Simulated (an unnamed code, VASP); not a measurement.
MgO in VASP and in the unnamed code

```
Mg O
1.0
     3.45178    0.00000    0.00000
    -1.72589    2.98933    0.00000
     0.00000    0.00000    4.13965
Mg O
2 2
Direct
  0.66667 0.33333 0.75000
  0.33333 0.66667 0.25000
  0.66667 0.33333 0.25000
  0.33333 0.66667 0.75000
```

Alike in both runs: functional LDA; k mesh 9 × 9 × 6; occupations gaussian, width 0.02 eV; no spin polarisation.

The unnamed code relaxed the structure, and its values are those at the end. VASP's run is a single point on that final structure, the one shown.

```csv
,VASP,unnamed code
version,VASP 6.6.1,unnamed code
potentials or method,"VASP PAW LDA potentials, release 64 (Mg, O), cutoff 600 eV","scalar-relativistic, plane waves, PAW"
valence electrons in the cell,16,32
```

|  | VASP | unnamed code | unnamed code less VASP |
| --- | --- | --- | --- |
| gap on the k mesh at the Fermi level (eV) | 3.48 | 3.49 | +0.009 |
| least direct gap on the mesh (eV) | 3.48 | 3.49 | +0.009 |
| pressure (GPa) | -2.1 | 0.0 | +2.09 |

LDA's correlation is that of Perdew and Zunger in VASP and of Perdew and Wang (1992) in the unnamed code. VASP's potentials hold 16 valence electrons a cell and the unnamed code's 32, so a difference there can come from the potentials and not from the codes.

Time and hardware:

|  | VASP | unnamed code |
| --- | --- | --- |
| wall time | not given | 14 s |
| run on | 1 core | 2 threads |
| processor | Intel Xeon Platinum 8375C (Ice Lake) | Intel Xeon at 2.5 GHz (Skylake/Cascade Lake) |
| launch command | `mpirun -np 1 vasp_std > vasp.out` | `dft run input.yaml --threads 2 --pin off --max-ram 4096MiB --backend cpu --events-out ev --progress --plain --runs-dir out` |

Each time is that of a single run on a host shared with other jobs, which can slow it. The unnamed code's time covers its whole relaxation, of 5 steps. The unnamed code was a development build. These times show the scale of the cost.
